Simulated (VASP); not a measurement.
# LiCl (Pmmm) in VASP: notebook

LiCl is run at these levels: PBE; tasks: single point, relaxation of cell and atoms.

Program: VASP 6.6.1. These are calculated values, not measurements. Logs are shortened: lines on timing, memory, paths and dates and some standing lists are left out, and cuts for length are marked.

## Step 1: The cell of the first run

The structure is orthorhombic, space group Pmmm (No. 47). Conventional cell: a = 2.013 Å, b = 4.927 Å, c = 7.523 Å, α = 90.00°, β = 90.00°, γ = 90.00°. Within 2.7 Å of Li (site symmetry mm2) lie 2 Li at 2.01 Å and 1 Cl at 2.03 Å. Within 2.7 Å of Cl (site symmetry mmm) lie 4 Cl at 2.01 to 2.46 Å. Within 2.7 Å of Cl (site symmetry mmm) lie 4 Cl at 2.01 to 2.46 Å and 2 Li at 2.03 Å.

## Step 2: Single point, PBE

File INCAR:

```
SYSTEM = LiCl
ALGO = Normal
EDIFF = 1E-7
ENCUT = 520
GGA = PE
ISIF = 2
ISMEAR = 0
LASPH = .True.
LCHARG = .False.
LREAL = .False.
LWAVE = .False.
NBANDS = 18
NELM = 60
PREC = Accurate
SIGMA = 0.1
```

File KPOINTS:

```
k-points
0
Gamma
  8 4 2
  0 0 0
```

File POSCAR:

```
LiCl
1.0
    2.0133541000      0.0000000000      0.0000000000
    0.0000000000      4.9265419500      0.0000000000
    0.0000000000      0.0000000000      7.5227662600
Li Cl
2 2
Direct
    0.0000000000      0.5000000000      0.7693318900
    0.0000000000      0.5000000000      0.2306681100
    0.0000000000      0.0000000000      0.5000000000
    0.0000000000      0.5000000000      0.5000000000
```

Potentials or basis: VASP PAW PBE potentials, release 64 (Li_sv, Cl).

Started as:

```bash
> cat potpaw_PBE.64/Li_sv/POTCAR potpaw_PBE.64/Cl/POTCAR > POTCAR
> mpirun -np 1 vasp_std > vasp.out
```

OUTCAR:

```text
SYSTEM = LiCl
   EDIFF = 1E-7
   ENCUT = 520
   GGA = PE
   ISIF = 2
   ISMEAR = 0
   LASPH = .True.
   LREAL = .False.
   NELM = 60
   PREC = Accurate

 ion  position               nearest neighbor table
   1  0.000  0.500  0.769-   4 2.03
   2  0.000  0.500  0.231-   4 2.03
   3  0.000  0.000  0.500-   4 2.46   4 2.46
   4  0.000  0.500  0.500-   1 2.03   2 2.03   3 2.46   3 2.46

  LATTYP: Found a simple orthorhombic cell.
 ALAT       =     2.0133541000
 B/A-ratio  =     2.4469326831
 C/A-ratio  =     3.7364347682

  Lattice vectors:

 A1 = (   2.0133541000,   0.0000000000,   0.0000000000)
 A2 = (   0.0000000000,   4.9265419500,   0.0000000000)
 A3 = (   0.0000000000,   0.0000000000,   7.5227662600)

Analysis of symmetry for initial positions (statically):
=====================================================================
 Subroutine PRICEL returns:
 Original cell was already a primitive cell.

 Routine SETGRP: Setting up the symmetry group for a
 simple orthorhombic supercell.

 Subroutine GETGRP returns: Found  8 space group operations
 (whereof  8 operations were pure point group operations)
 out of a pool of  8 trial point group operations.

The static configuration has the point symmetry D_2h.

Analysis of symmetry for dynamics (positions and initial velocities):
=====================================================================
 Subroutine PRICEL returns:
 Original cell was already a primitive cell.

 Routine SETGRP: Setting up the symmetry group for a
 simple orthorhombic supercell.

 Subroutine GETGRP returns: Found  8 space group operations
 (whereof  8 operations were pure point group operations)
 out of a pool of  8 trial point group operations.

The dynamic configuration has the point symmetry D_2h.

 Subroutine INISYM returns: Found  8 space group operations
 (whereof  8 operations are pure point group operations),
 and found     1 'primitive' translations

----------------------------------------------------------------------------------------

                                     Primitive cell

  volume of cell :      74.6174

  direct lattice vectors                    reciprocal lattice vectors
     2.013354100  0.000000000  0.000000000     0.496683619  0.000000000  0.000000000
     0.000000000  4.926541950  0.000000000     0.000000000  0.202982134  0.000000000
     0.000000000  0.000000000  7.522766260     0.000000000  0.000000000  0.132929825

  length of vectors
     2.013354100  4.926541950  7.522766260     0.496683619  0.202982134  0.132929825

  position of ions in fractional coordinates (direct lattice)
     0.000000000  0.500000000  0.769331890
     0.000000000  0.500000000  0.230668110
     0.000000000  0.000000000  0.500000000
     0.000000000  0.500000000  0.500000000

  ion indices of the primitive-cell ions
   primitive index   ion index
                 1           1
                 2           2
                 3           3
                 4           4

----------------------------------------------------------------------------------------

 KPOINTS: k-points

Automatic generation of k-mesh.
 Grid dimensions read from file:
 generate k-points for:    8    4    2

 Generating k-lattice:

  Cartesian coordinates                     Fractional coordinates (reciprocal lattice)
     0.062085452  0.000000000  0.000000000     0.125000000  0.000000000  0.000000000
     0.000000000  0.050745534  0.000000000     0.000000000  0.250000000  0.000000000
     0.000000000  0.000000000  0.066464912     0.000000000  0.000000000  0.500000000

  Length of vectors
     0.062085452  0.050745534  0.066464912

  Shift w.r.t. Gamma in fractional coordinates (k-lattice)
     0.000000000  0.000000000  0.000000000

 Subroutine IBZKPT returns following result:
 ===========================================

 Found     30 irreducible k-points:

 Following reciprocal coordinates:
            Coordinates               Weight
  0.000000  0.000000  0.000000      1.000000
  0.125000  0.000000  0.000000      2.000000
  0.250000  0.000000  0.000000      2.000000
  0.375000  0.000000  0.000000      2.000000
  0.500000  0.000000  0.000000      1.000000
  0.000000  0.250000  0.000000      2.000000
[... 16 lines left out ...]
  0.250000  0.250000  0.500000      4.000000
  0.375000  0.250000  0.500000      4.000000
 [... further k-points ...]
   k-points           NKPTS =     30   k-points in BZ     NKDIM =     30   number of bands    NBANDS=     18
   number of dos      NEDOS =    301   number of ions     NIONS =      4
   total plane-waves  NPLWV =  35840
   dimension x,y,z NGX =    16 NGY =   40 NGZ =   56
   dimension x,y,z NGXF=    32 NGYF=   80 NGZF=  112
   ions per type =               2   2
   NGX,Y,Z   is equivalent  to a cutoff of  13.21, 13.50, 12.38 a.u.
   NGXF,Y,Z  is equivalent  to a cutoff of  26.42, 27.00, 24.75 a.u.
 SYSTEM =  LiCl
   PREC   = accura    normal or accurate (medium, high low for compatibility)
[... 48 lines left out ...]

 E-fermi :   4.3504     XC(G=0):  -8.0664

 val. band max:        4.3113698944   @ k =   0.5000   0.5000   0.0000
 cond. band min:       4.3584608026   @ k =   0.3750   0.0000   0.0000
 fundamental gap:      0.0470909083
 Fermi energy:         4.3503707004

 k-point     1 :       0.0000    0.0000    0.0000
  band No.  band energies     occupation
      1     -44.4957      2.00000
      2     -44.4939      2.00000
      3     -19.2141      2.00000
      4     -16.4055      2.00000
      5      -7.8384      2.00000
      6      -6.4687      2.00000
[... 10 lines left out ...]
     17      10.6927      0.00000
     18      11.6467      0.00000

 k-point     2 :       0.1250    0.0000    0.0000
  band No.  band energies     occupation
      1     -44.4510      2.00000
      2     -44.4494      2.00000
      3     -18.6953      2.00000
      4     -15.8892      2.00000
      5      -7.3616      2.00000
      6      -6.0068      2.00000
[... 10 lines left out ...]
     17      11.1585      0.00000
     18      12.1938      0.00000

 k-point     3 :       0.2500    0.0000    0.0000
  band No.  band energies     occupation
      1     -44.3424      2.00000
      2     -44.3411      2.00000
      3     -17.1542      2.00000
      4     -14.3539      2.00000
      5      -5.9807      2.00000
      6      -4.6607      2.00000
[... 10 lines left out ...]
     17      12.6551      0.00000
     18      12.7169      0.00000

 k-point     4 :       0.3750    0.0000    0.0000
  band No.  band energies     occupation
      1     -44.2324      2.00000
      2     -44.2314      2.00000
      3     -14.6586      2.00000
      4     -11.8486      2.00000
      5      -6.3551      2.00000
      6      -3.9685      2.00000
[... 10 lines left out ...]
     17      11.3904      0.00000
     18      12.0369      0.00000

 k-point     5 :       0.5000    0.0000    0.0000
  band No.  band energies     occupation
      1     -44.1865      2.00000
      2     -44.1856      2.00000
      3     -12.1218      2.00000
      4      -9.7921      2.00000
      5      -9.0009      2.00000
      6      -7.6121      2.00000
[... 10 lines left out ...]
     17      11.6296      0.00000
     18      13.7405      0.00000

 k-point     6 :       0.0000    0.2500    0.0000
  band No.  band energies     occupation
      1     -44.4957      2.00000
      2     -44.4939      2.00000
      3     -19.0280      2.00000
      4     -16.8142      2.00000
      5      -6.7748      2.00000
      6      -6.3395      2.00000
[... 307 lines left out ...]
 k-point    21 :       0.0000    0.2500    0.5000
  band No.  band energies     occupation
      1     -44.4950      2.00000
      2     -44.4946      2.00000
      3     -19.0280      2.00000
      4     -16.8141      2.00000
      5      -6.7746      2.00000
      6      -6.3401      2.00000
[... 10 lines left out ...]
     17      10.5934      0.00000
     18      11.6062      0.00000

 k-point    22 :       0.1250    0.2500    0.5000
  band No.  band energies     occupation
      1     -44.4503      2.00000
      2     -44.4501      2.00000
      3     -18.5099      2.00000
      4     -16.2966      2.00000
      5      -6.3047      2.00000
      6      -5.8809      2.00000
[... 10 lines left out ...]
     17      10.8745      0.00000
     18      12.3192      0.00000

 k-point    23 :       0.2500    0.2500    0.5000
  band No.  band energies     occupation
      1     -44.3418      2.00000
      2     -44.3416      2.00000
      3     -16.9709      2.00000
      4     -14.7585      2.00000
      5      -4.9571      2.00000
      6      -4.5431      2.00000
[... 10 lines left out ...]
     17      11.0705      0.00000
     18      13.3459      0.00000

 k-point    24 :       0.3750    0.2500    0.5000
  band No.  band energies     occupation
      1     -44.2320      2.00000
      2     -44.2319      2.00000
      3     -14.4767      2.00000
      4     -12.2553      2.00000
      5      -6.2317      2.00000
      6      -4.3561      2.00000
[... 10 lines left out ...]
     17      11.9570      0.00000
     18      12.7720      0.00000

 [... further k-points ...]
[... 5 lines left out ...]
  --------------------------------------------------------------------------------------
  -------------------------------------------------------------------------------------
  Total       30.4463548     18.7175942      3.4224876      0.0000000      0.0000000      0.0000000
  in kB      653.7413716    401.9024875     73.4873435      0.0000000      0.0000000      0.0000000
  external PRESSURE =     376.3770675 kB  Pullay stress =       0.0000000 kB

 VOLUME and BASIS-vectors are now :
 -----------------------------------------------------------------------------
  energy-cutoff  :      520.00
  volume of cell :       74.62
      direct lattice vectors                 reciprocal lattice vectors
     2.013354100  0.000000000  0.000000000     0.496683619  0.000000000  0.000000000
     0.000000000  4.926541950  0.000000000     0.000000000  0.202982134  0.000000000
     0.000000000  0.000000000  7.522766260     0.000000000  0.000000000  0.132929825

 POSITION                                       TOTAL-FORCE (eV/Angst)
 -----------------------------------------------------------------------------------
      0.00000      2.46327      5.78750        -0.000000      0.000000      1.844474
      0.00000      2.46327      1.73526         0.000000      0.000000     -1.844474
      0.00000      0.00000      3.76138        -0.000000      0.000000      0.000000
      0.00000      2.46327      3.76138        -0.000000      0.000000      0.000000
 -----------------------------------------------------------------------------------
    total drift:                                0.000000      0.000000      0.000000

  FREE ENERGIE OF THE ION-ELECTRON SYSTEM (eV)
  ---------------------------------------------------
  free  energy   TOTEN  =        -1.3283942538 eV

  energy  without entropy=       -1.3123623489  energy(sigma->0) =       -1.32037830
```

It took 99 s on 1 thread of AMD EPYC 7R13, shared host; peak memory 0.15 GiB.

What came out:

| Item | Value |
| --- | --- |
| Free energy | -1.3284 eV |
| Largest force | 1.844 eV/Å |
| Band gap on the k mesh | zero (band 10 reaches 4.81 eV, above the bottom of band 11 at 3.88 eV) |

Forces on the atoms (eV/Å):
```
Li   0.000  0.000  1.844
Li   0.000  0.000 -1.844
Cl   0.000  0.000  0.000
Cl   0.000  0.000  0.000
```

Caveat: the k points lie up to 0.42 Å⁻¹ apart; the cutoff is under 1.25 times the usual one of these potentials, so pressure, stress and relaxed cells hold a basis-set (Pulay) error; forces of over 1 eV/Å act on the atoms, so gaps and moduli don't describe the material at rest.

## Step 3: Single point, PBE

This run uses another cell than the first one, of 52.10 Å³/atom, 2.793 times its volume.

File INCAR:

```
ALGO = Normal ; EDIFF = 1E-6
ENCUT = 520 ; GGA = PE
ISIF = 2 ; ISMEAR = 0
LASPH = True ; LCHARG = False
LREAL = False ; LWAVE = False
NBANDS = 18 ; NELM = 80
PREC = Accurate ; SIGMA = 0.1
```

File KPOINTS:

```
k-points
0
Gamma
  8 4 2
```

File POSCAR:

```
LiCl
1.0
    3.6787150025      0.0000000000      0.0000000000
    0.0000000000      7.1372608544      0.0000000000
    0.0000000000      0.0000000000      7.9377662610
Li Cl
2 2
Direct
    0.0000000000      0.5000000000      0.7586664476
    0.0000000000      0.5000000000      0.2413335524
    0.0000000000      0.0000000000      0.5000000000
    0.0000000000      0.5000000000      0.5000000000
```

Potentials or basis: VASP PAW PBE potentials, release 64 (Li_sv, Cl).

Started as:

```bash
> cat potpaw_PBE.64/Li_sv/POTCAR potpaw_PBE.64/Cl/POTCAR > POTCAR
> mpirun -np 1 vasp_std > vasp.out
```

Run time: 6 min. Hardware: 1 thread of AMD EPYC 7R13, shared host; peak memory 0.29 GiB.

It converged, with:

- Free energy: -9.3188 eV
- Largest force: 0.023 eV/Å
- Band gap on the k mesh: zero (filled and empty bands overlap)

Forces on the atoms (eV/Å):
```
Li   0.000  0.000  0.023
Li   0.000  0.000 -0.023
Cl   0.000  0.000  0.000
Cl   0.000  0.000  0.000
```

Levels at points of the mesh, in eV from the Fermi level:
```tsv
k point	band 7	band 8	band 9	band 10	band 11	band 12	band 13	band 14
(0.00, 0.00, 0.00)	-1.58	-0.71	-0.24	-0.19	0.18	3.24	3.63	4.50
(0.50, 0.00, 0.00)	-2.28	-1.15	-0.42	-0.02	2.18	2.40	3.27	5.65
(0.00, 0.50, 0.00)	-1.57	-0.73	-0.73	-0.10	0.17	2.88	3.23	4.58
(0.50, 0.50, 0.00)	-2.04	-1.18	-0.44	-0.40	2.25	2.43	3.30	5.09
(0.00, 0.00, 0.50)	-1.57	-0.77	-0.19	-0.08	0.18	2.63	3.20	5.38
(0.50, 0.00, 0.50)	-2.28	-1.15	-0.43	-0.02	1.95	2.22	4.33	5.04
(0.00, 0.50, 0.50)	-1.57	-0.75	-0.68	-0.12	0.17	2.85	2.89	4.79
(0.50, 0.50, 0.50)	-2.04	-1.18	-0.44	-0.40	1.99	2.24	4.34	4.89
```

Caveat: the k points lie up to 0.40 Å⁻¹ apart; the cutoff is under 1.25 times the usual one of these potentials, so pressure, stress and relaxed cells hold a basis-set (Pulay) error.

## Step 4: Relaxation of cell and atoms, PBE

File INCAR:

```
PREC = Accurate
ENCUT = 600
EDIFF = 1E-7
ISMEAR = 0
SIGMA = 0.1
LREAL = F
LASPH = T
NELM = 80
ALGO = Normal
ISIF = 3
LWAVE = F
LCHARG = F
GGA = PE
IBRION = 2
NSW = 90
EDIFFG = -0.04
```

File KPOINTS:

```
regular mesh
0
Gamma
  8 4 2
```

File POSCAR:

```
LiCl
1.0
    2.0133541000      0.0000000000      0.0000000000
    0.0000000000      4.9265419500      0.0000000000
    0.0000000000      0.0000000000      7.5227662600
Li Cl
2 2
Direct
    0.0000000000      0.5000000000      0.7693318900
    0.0000000000      0.5000000000      0.2306681100
    0.0000000000      0.0000000000      0.5000000000
    0.0000000000      0.5000000000      0.5000000000
```

Started as:

```bash
> cat potpaw_PBE.64/Li_sv/POTCAR potpaw_PBE.64/Cl/POTCAR > POTCAR
> mpirun -np 1 vasp_std > vasp.out
```

It took 15 min on 1 thread of AMD EPYC 7R13, shared host; peak memory 0.17 GiB.

It converged, with:

| Property | Result |
| --- | --- |
| Free energy | -8.5976 eV |
| Relaxed volume | 35.54 Å³/atom |
| Relaxed cell | a = 2.858 Å, b = 6.648 Å, c = 7.481 Å, α = 90.00°, β = 90.00°, γ = 90.00° |
| Space group after relaxing (to 0.05 Å) | Pmmm (No. 47) |
| Energy gained by relaxing | 1816.8 meV/atom |
| Ionic steps | 15 |
| Pressure after relaxing | -0.1 GPa |
| Largest force after relaxing | 0.022 eV/Å |

Forces on the atoms (eV/Å):
```
Li   0.000  0.000  0.022
Li   0.000  0.000 -0.022
Cl   0.000  0.000  0.000
Cl   0.000  0.000  0.000
```

Stress tensor (GPa, compression positive):
```
 0.08  0.00  0.00
 0.00 -0.07  0.00
 0.00  0.00 -0.18
```

Step by step:
```
step  energy change (eV)  largest force (eV/Å)  pressure (GPa)  volume (Å³)
   1              0.0000                1.8479           37.66        74.62
   2             -7.0125                0.1880            1.07       130.25
   3             -7.0830                0.3411            0.19       136.19
   4             -7.1156                0.5938           -1.09       148.51
   5             -7.1190                0.5594           -0.91       146.43
   6             -7.2364                0.0379           -0.15       142.89
   7             -7.2386                0.0505            0.00       142.38
   8             -7.2387                0.0659            0.02       142.29
   9             -7.2440                0.0744            0.01       142.29
  10             -7.2611                0.0996           -0.03       142.20
  11             -7.2454                0.1182            0.10       141.80
  12             -7.2666                0.0918            0.01       142.11
  13             -7.2666                0.0906            0.01       142.10
  14             -7.2670                0.0197           -0.10       142.19
  15             -7.2672                0.0223           -0.05       142.15
```

Final structure:
```xyz
4
Lattice="2.8581 0.0000 0.0000 0.0000 6.6482 0.0000 0.0000 0.0000 7.4812" Properties=species:S:1:pos:R:3 pbc="T T T"
Li    0.0000    3.3241    5.8566
Li    0.0000    3.3241    1.6246
Cl    0.0000    0.0000    3.7406
Cl    0.0000    3.3241    3.7406
```

Levels at points of the mesh, in eV from the Fermi level:
```tsv
k point	band 6	band 7	band 8	band 9	band 10	band 11	band 12	band 13	band 14
(0.00, 0.00, 0.00)	-3.72	-2.06	-0.99	-0.74	0.01	0.91	2.95	3.90	4.03
(0.50, 0.00, 0.00)	-3.64	-3.32	-2.49	-0.98	-0.21	2.21	2.82	3.80	6.57
(0.00, 0.50, 0.00)	-3.04	-2.13	-2.02	-0.59	0.02	0.90	2.15	3.99	4.14
(0.50, 0.50, 0.00)	-3.70	-3.32	-1.96	-1.01	-0.93	2.23	2.85	3.88	6.10
(0.00, 0.00, 0.50)	-3.72	-2.10	-0.99	-0.61	0.01	0.91	2.41	3.07	5.30
(0.50, 0.00, 0.50)	-3.64	-3.33	-2.49	-0.99	-0.21	1.57	3.85	4.19	6.01
(0.00, 0.50, 0.50)	-3.04	-2.16	-2.00	-0.59	0.02	0.90	2.16	3.55	4.46
(0.50, 0.50, 0.50)	-3.70	-3.33	-1.96	-1.02	-0.93	1.61	3.88	4.19	5.88
```

Caveat: the k points lie up to 0.42 Å⁻¹ apart in the final cell; the cutoff is under 1.25 times the usual one of these potentials, so pressure, stress and relaxed cells hold a basis-set (Pulay) error; the volume moved by over 15 % at a fixed basis, so the end points are rough.

## Step 5: The runs side by side

| task | cell | cutoff (eV) | gap on the mesh (eV) | largest force (eV/Å) |
| --- | --- | --- | --- | --- |
| single point | a = 2.013, b = 4.927, c = 7.523 Å, 4 atoms | 520 | none | 1.84 |
| single point | a = 3.679, b = 7.137, c = 7.938 Å, 4 atoms | 520 | none | 0.02 |
| relaxation of cell and atoms | relaxed from a = 2.013, b = 4.927, c = 7.523 Å, 4 atoms | 600 | - | 0.02 |

Alike in all rows: level PBE; potentials or basis VASP PAW PBE potentials, release 64 (Li_sv, Cl); no spin polarisation; k mesh 8 × 4 × 2; smearing gaussian 0.1 eV.

Caveats: all runs use coarse meshes; the cutoff is under 1.25 times the usual one of these potentials, so pressure, stress and relaxed cells hold a basis-set (Pulay) error; forces of over 1 eV/Å act on the atoms, so gaps and moduli don't describe the material at rest (some runs); the volume moved by over 15 % at a fixed basis, so the end points are rough (some runs).

Total energies depend on the potentials used, so only differences within one code and one set of settings carry meaning.
